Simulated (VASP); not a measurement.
# Al (Fm-3m) in VASP: notebook

Runs on Al. Level: r2SCAN. Tasks: single point.

Program: VASP 6.6.1. These are calculated values, not measurements. Logs are shortened: lines on timing, memory, paths and dates and some standing lists are left out, and cuts for length are marked.

## Step 1: The cell of the first run

It takes space group Fm-3m (No. 225, cubic). The conventional cell has a = 4.070 Å, b = 4.070 Å, c = 4.070 Å, α = 90.00°, β = 90.00°, γ = 90.00°. Al (site symmetry m-3m) has 12 Al at 2.88 Å within 3.8 Å.

## Step 2: Single point, r2SCAN (16.86 Å³/atom)

POSCAR reads:

```
Al
1.0
    0.0000000000      2.0351503181      2.0351503181
    2.0351503181      0.0000000000      2.0351503181
    2.0351503181      2.0351503181      0.0000000000
Al
1
Direct
    0.0000000000      0.0000000000      0.0000000000
```

INCAR.step1 reads:

```
PREC = Accurate ; ENCUT = 550
ISMEAR = 0 ; SIGMA = 0.1
LREAL = F ; LASPH = T
NELM = 120 ; NBANDS = 8
GGA = PE ; ALGO = Normal
EDIFF = 1E-5 ; LWAVE = T
LCHARG = F ; GGA_COMPAT = F
```

INCAR.step2 reads:

```
PREC = Accurate ; ENCUT = 550
EDIFF = 1E-6 ; ISMEAR = 0
SIGMA = 0.1 ; LREAL = F
LASPH = T ; NELM = 120
ALGO = Normal ; ISIF = 2
LWAVE = F ; LCHARG = F
METAGGA = R2SCAN ; LMIXTAU = T
NBANDS = 8 ; ISTART = 1
GGA_COMPAT = F
```

KPOINTS reads:

```
Automatic mesh
0
Gamma
  18 18 18
```

Potentials or basis: VASP PAW PBE potentials, release 64 (Al).

Started as:

```console
$ cat potpaw_PBE.64/Al/POTCAR > POTCAR
$ cp INCAR.step1 INCAR
$ mpirun -np 1 vasp_std > vasp.out
$ cp INCAR.step2 INCAR
$ mpirun -np 1 vasp_std > vasp.out
```

OUTCAR:

```text
PREC = Accurate
   ENCUT = 550
   EDIFF = 1E-6
   ISMEAR = 0
   LREAL = F
   LASPH = T
   NELM = 120
   ISIF = 2
   METAGGA = R2SCAN
   ISTART = 1

 ion  position               nearest neighbor table
   1  0.000  0.000  0.000-

  LATTYP: Found a face centered cubic cell.
 ALAT       =     4.0703006362

  Lattice vectors:

 A1 = (   0.0000000000,   2.0351503181,   2.0351503181)
 A2 = (   2.0351503181,   0.0000000000,   2.0351503181)
 A3 = (   2.0351503181,   2.0351503181,   0.0000000000)

Analysis of symmetry for initial positions (statically):
=====================================================================
 Subroutine PRICEL returns:
 Original cell was already a primitive cell.

 Routine SETGRP: Setting up the symmetry group for a
 face centered cubic supercell.

 Subroutine GETGRP returns: Found 48 space group operations
 (whereof 48 operations were pure point group operations)
 out of a pool of 48 trial point group operations.

The static configuration has the point symmetry O_h .

Analysis of symmetry for dynamics (positions and initial velocities):
=====================================================================
 Subroutine PRICEL returns:
 Original cell was already a primitive cell.

 Routine SETGRP: Setting up the symmetry group for a
 face centered cubic supercell.

 Subroutine GETGRP returns: Found 48 space group operations
 (whereof 48 operations were pure point group operations)
 out of a pool of 48 trial point group operations.

The dynamic configuration has the point symmetry O_h .

 Subroutine INISYM returns: Found 48 space group operations
 (whereof 48 operations are pure point group operations),
 and found     1 'primitive' translations

----------------------------------------------------------------------------------------

                                     Primitive cell

  volume of cell :      16.8585

  direct lattice vectors                    reciprocal lattice vectors
     0.000000000  2.035150318  2.035150318    -0.245682098  0.245682098  0.245682098
     2.035150318  0.000000000  2.035150318     0.245682098 -0.245682098  0.245682098
     2.035150318  2.035150318  0.000000000     0.245682098  0.245682098 -0.245682098

  length of vectors
     2.878137181  2.878137181  2.878137181     0.425533876  0.425533876  0.425533876
[... 78 lines left out ...]
   NELM   =    120;   NELMIN=  2; NELMDL=  0     # of ELM steps
   EDIFF  = 0.1E-05   stopping-criterion for ELM
   LREAL  =      F    real-space projection
   EDIFFG = 0.1E-04   stopping-criterion for IOM
   NSW    =      0    number of steps for IOM
   IBRION =     -1    ionic relax: 0-MD 1-quasi-New 2-CG
   NFREE  =      0    steps in history (QN), initial steepest desc. (CG)
   ISIF   =      2    stress and relaxation
   ISYM   =      2    0-nonsym 1-usesym 2-fastsym
   POTIM  = 0.5000    time-step for ionic-motion
   TEBEG  =    0.0;   TEEND  =   0.0 temperature during run
   PSTRESS=    0.0 pullay stress
   NELECT =       3.0000    total number of electrons
   NUPDOWN=      -1.0000    fix difference up-down
   EMIN   =  10.00;   EMAX   =-10.00  energy-range for DOS
   EFERMI =   0.00;   METHOD = LEGACY
   ISMEAR =     0;   SIGMA  =   0.10  broadening in eV -4-tet -1-fermi 0-gaus
   EFERMI_NEDOS =   21; number of points for ismear=-14 and -15
   IALGO  =     38    algorithm
   IMIX   =      4    mixing-type and parameters
     AMIX     =   0.40;   BMIX     =  1.00
     AMIX_MAG =   1.60;   BMIX_MAG =  1.00
  volume/ion in A,a.u.               =      16.86       113.77
  Fermi-wavevector in a.u.,A,eV,Ry     =   0.920821  1.740100 11.536545  0.847912
  Thomas-Fermi vector in A             =   2.046170
   LORBIT       =      0    0 simple, 1 ext, 2 COOP (PROOUT), +10 PAW based schemes
   METAGGA = R2SCAN    functional components
   LHFCALC =     F    Hartree Fock is set to
   AEXX    =    0.0000 exact exchange contribution
   IVDW    =     0    specifies the selected vdW correction
   LEPSILON=     F    determine dielectric tensor
   LRPA    =     F    only Hartree local field effects (RPA)
 non-spin polarized calculation
 Gauss-broadening in eV      SIGMA  =   0.10
  energy-cutoff  :      550.00
  volume of cell :       16.86
 maximum number of plane-waves:       531
 NGX is ok and might be reduce to    24

 number of electron       3.0000000 magnetization

 Free energy of the ion-electron system (eV)
  ---------------------------------------------------
  ext. energy  EPLUGINS =         0.00000000
  ---------------------------------------------------
  free energy    TOTEN  =        -6.72024301 eV

  energy without entropy =       -6.71736623  energy(sigma->0) =       -6.71880462

 E-fermi :   7.7945     XC(G=0): -10.8267

 val. band max:        7.7929330743   @ k =  -0.4444   0.3333   0.1111
 cond. band min:       7.8207255606   @ k =  -0.2222   0.3889   0.1667
 fundamental gap:      0.0277924863
 Fermi energy:         7.7945342555

 k-point     1 :       0.0000    0.0000    0.0000
  band No.  band energies     occupation
      1      -3.8919      2.00000
      2      20.9969      0.00000
      3      20.9969      0.00000
      4      20.9969      0.00000
      5      22.7201      0.00000
      6      22.7201      0.00000
      7      22.7201      0.00000
      8      25.0027      0.00000
[... 243 lines left out ...]
 k-point    24 :      -0.2222    0.0556    0.0000
  band No.  band energies     occupation
      1      -2.1703      2.00000
      2      11.8303      0.00000
      3      17.5634      0.00000
      4      20.5531      0.00000
      5      22.3880      0.00000
      6      23.5013      0.00000
      7      23.9721      0.00000
      8      26.2565      0.00000

 [... further k-points ...]

------------------------ aborting loop because EDIFF is reached ----------------------------------------

  FORCE on cell =-STRESS in cart. coord.  units (eV):
  Direction    XX          YY          ZZ          XY          YZ          ZX
  --------------------------------------------------------------------------------------
  -------------------------------------------------------------------------------------
  Total       -0.5205203     -0.5205203     -0.5205203     -0.0000000     -0.0000000     -0.0000000
  in kB      -49.4685034    -49.4685034    -49.4685034     -0.0000000     -0.0000000     -0.0000000
  external PRESSURE =     -49.4685034 kB  Pullay stress =       0.0000000 kB

 VOLUME and BASIS-vectors are now :
 -----------------------------------------------------------------------------
  energy-cutoff  :      550.00
  volume of cell :       16.86
      direct lattice vectors                 reciprocal lattice vectors
     0.000000000  2.035150318  2.035150318    -0.245682098  0.245682098  0.245682098
     2.035150318  0.000000000  2.035150318     0.245682098 -0.245682098  0.245682098
     2.035150318  2.035150318  0.000000000     0.245682098  0.245682098 -0.245682098

 POSITION                                       TOTAL-FORCE (eV/Angst)
 -----------------------------------------------------------------------------------
      0.00000      0.00000      0.00000         0.000000      0.000000     -0.000000
 -----------------------------------------------------------------------------------
    total drift:                               -0.000000     -0.000000     -0.000000

  FREE ENERGIE OF THE ION-ELECTRON SYSTEM (eV)
  ---------------------------------------------------
  free  energy   TOTEN  =        -6.7202430057 eV

  energy  without entropy=       -6.7173662336  energy(sigma->0) =       -6.71880462
```

OUTCAR.step1:

```text
PREC = Accurate
   ENCUT = 550
   ISMEAR = 0
   LREAL = F
   LASPH = T
[... 480 lines left out ...]

 POSITION                                       TOTAL-FORCE (eV/Angst)
 -----------------------------------------------------------------------------------
      0.00000      0.00000      0.00000         0.000000      0.000000      0.000000
 -----------------------------------------------------------------------------------
    total drift:                                0.000000     -0.000000      0.000000

  FREE ENERGIE OF THE ION-ELECTRON SYSTEM (eV)
  ---------------------------------------------------
  free  energy   TOTEN  =        -3.7426987170 eV

  energy  without entropy=       -3.7399627411  energy(sigma->0) =       -3.74133073
```

OSZICAR.step1:

```text
N       E                     dE             d eps       ncg     rms          rms(c)
DAV:   1    -0.222001091518E+01   -0.22200E+01   -0.86631E+02  3120   0.211E+02
DAV:   2    -0.375647262155E+01   -0.15365E+01   -0.14994E+01  4400   0.194E+01
DAV:   3    -0.376479142284E+01   -0.83188E-02   -0.83126E-02  3952   0.157E+00
DAV:   4    -0.376481290711E+01   -0.21484E-04   -0.21483E-04  4912   0.712E-02
DAV:   5    -0.376481296904E+01   -0.61933E-07   -0.62638E-07  3992   0.214E-03    0.127E+00
DAV:   6    -0.375202853600E+01    0.12784E-01   -0.17521E-03  4120   0.199E-01    0.737E-01
DAV:   7    -0.374270433065E+01    0.93242E-02   -0.52297E-03  4008   0.323E-01    0.143E-01
DAV:   8    -0.374269871701E+01    0.56136E-05   -0.13949E-05  4552   0.269E-02
   1 F= -.37426987E+01 E0= -.37413307E+01  d E =-.273598E-02
```

It took 52 s on 1 thread of Intel Xeon 8481C, shared host; peak memory 0.15 GiB.

Results:

```
Free energy            : -6.7202 eV
Pressure               : -4.9 GPa
Band gap on the k mesh : zero (an odd number of electrons rules out a gap without spin polarisation)
```

Caveat: the cell stands under tension; the PAW data sets were made with another functional, which shifts forces and pressure a little.

## Step 3: Single point, r2SCAN (15.43 Å³/atom)

This run uses another cell than the first one, of 15.43 Å³/atom.

POSCAR reads:

```
Al
1.0
    0.0000000000      1.9758400388      1.9758400388
    1.9758400388      0.0000000000      1.9758400388
    1.9758400388      1.9758400388      0.0000000000
Al
1
Direct
    0.0000000000      0.0000000000      0.0000000000
```

INCAR.step1 reads:

```
PREC = Accurate ; ENCUT = 550
ISMEAR = 0 ; SIGMA = 0.1
LREAL = False ; LASPH = True
NELM = 120 ; NBANDS = 8
GGA = PE ; ALGO = Normal
EDIFF = 1E-5 ; LWAVE = True
LCHARG = False ; GGA_COMPAT = False
```

INCAR.step2 reads:

```
PREC = Accurate ; ENCUT = 550
EDIFF = 1E-6 ; ISMEAR = 0
SIGMA = 0.1 ; LREAL = False
LASPH = True ; NELM = 120
ALGO = Normal ; ISIF = 2
LWAVE = False ; LCHARG = False
METAGGA = R2SCAN ; LMIXTAU = True
NBANDS = 8 ; ISTART = 1
GGA_COMPAT = False
```

KPOINTS reads:

```
regular mesh
0
Gamma
  18 18 18
```

Potentials or basis: VASP PAW PBE potentials, release 64 (Al).

Started as:

```console
$ cat potpaw_PBE.64/Al/POTCAR > POTCAR
$ cp INCAR.step1 INCAR
$ mpirun -np 1 vasp_std > vasp.out
$ cp INCAR.step2 INCAR
$ mpirun -np 1 vasp_std > vasp.out
```

Run time: 46 s. Hardware: 1 thread of Intel Xeon 8481C, shared host; peak memory 0.15 GiB.

It converged, with:

| Property | Result |
| --- | --- |
| Free energy | -6.7337 eV |
| Pressure | 2.7 GPa |
| Band gap on the k mesh | zero (an odd number of electrons rules out a gap without spin polarisation) |

Levels at points of the mesh, in eV from the Fermi level:
| k point | band 1 | band 2 | band 3 | band 4 | band 5 |
| --- | --- | --- | --- | --- | --- |
| (0.00, 0.00, 0.00) | -12.33 | 13.70 | 13.70 | 13.70 | 16.17 |
| (0.50, 0.00, 0.00) | -5.28 | -4.63 | 12.40 | 12.40 | 13.09 |
| (0.50, 0.50, 0.00) | -3.33 | -1.69 | 5.47 | 6.34 | 6.34 |

Caveat: the PAW data sets were made with another functional, which shifts forces and pressure a little.

## Step 4: Single point, r2SCAN (17.34 Å³/atom)

This run uses another cell than the first one, of 17.34 Å³/atom.

POSCAR reads:

```
Al
1.0
    0.0000000000      2.0541715170      2.0541715170
    2.0541715170      0.0000000000      2.0541715170
    2.0541715170      2.0541715170      0.0000000000
Al
1
Direct
    0.0000000000      0.0000000000      0.0000000000
```

INCAR.step1 reads:

```
SYSTEM = Al
ALGO = Normal
EDIFF = 1E-5
ENCUT = 550
GGA = PE
GGA_COMPAT = .FALSE.
ISMEAR = 0
LASPH = .TRUE.
LCHARG = .FALSE.
LREAL = .FALSE.
LWAVE = .TRUE.
NBANDS = 8
NELM = 120
PREC = Accurate
SIGMA = 0.1
```

INCAR.step2 reads:

```
SYSTEM = Al
ALGO = Normal
EDIFF = 1E-6
ENCUT = 550
GGA_COMPAT = .FALSE.
ISIF = 2
ISMEAR = 0
ISTART = 1
LASPH = .TRUE.
LCHARG = .FALSE.
LMIXTAU = .TRUE.
LREAL = .FALSE.
LWAVE = .FALSE.
METAGGA = R2SCAN
NBANDS = 8
NELM = 120
PREC = Accurate
SIGMA = 0.1
```

KPOINTS reads:

```
k-points
0
G
  18 18 18
  0 0 0
```

Started as:

```console
$ cat potpaw_PBE.64/Al/POTCAR > POTCAR
$ cp INCAR.step1 INCAR
$ mpirun -np 1 vasp_std > vasp.out
$ cp INCAR.step2 INCAR
$ mpirun -np 1 vasp_std > vasp.out
```

Run time: 60 s. Hardware: 1 thread of Intel Xeon 8481C, shared host; peak memory 0.15 GiB.

Results (log left out):

```
Free energy            : -6.7027 eV
Pressure               : -6.7 GPa
Band gap on the k mesh : zero (an odd number of electrons rules out a gap without spin polarisation)
```

Levels at points of the mesh, in eV from the Fermi level:
```tsv
k point	band 1	band 2	band 3	band 4	band 5
(0.00, 0.00, 0.00)	-11.49	13.05	13.05	13.05	14.55
(0.50, 0.00, 0.00)	-4.79	-4.47	11.77	11.77	11.85
(0.50, 0.50, 0.00)	-3.04	-1.63	5.46	5.76	5.76
```

Caveat: the cell stands under tension; the PAW data sets were made with another functional, which shifts forces and pressure a little.

## Step 5: Overview

| cell | gap on the mesh (eV) | pressure (GPa) |
| --- | --- | --- |
| a = 2.878 Å, angles 60.0°, 1 atom | none | -4.9 |
| a = 2.794 Å, angles 60.0°, 1 atom | none | 2.7 |
| a = 2.905 Å, angles 60.0°, 1 atom | none | -6.7 |

Alike in all rows: task single point; level r2SCAN; potentials or basis VASP PAW PBE potentials, release 64 (Al); no spin polarisation; k mesh 18 × 18 × 18; cutoff (eV) 550; smearing gaussian 0.1 eV.

Caveats: the PAW data sets were made with another functional, which shifts forces and pressure a little; the cell stands under tension (at least some runs).

Total energies depend on the potentials used, so only differences within one code and one set of settings carry meaning.

The gap in the log of VASP goes by the Fermi energy; the results here count the filled bands.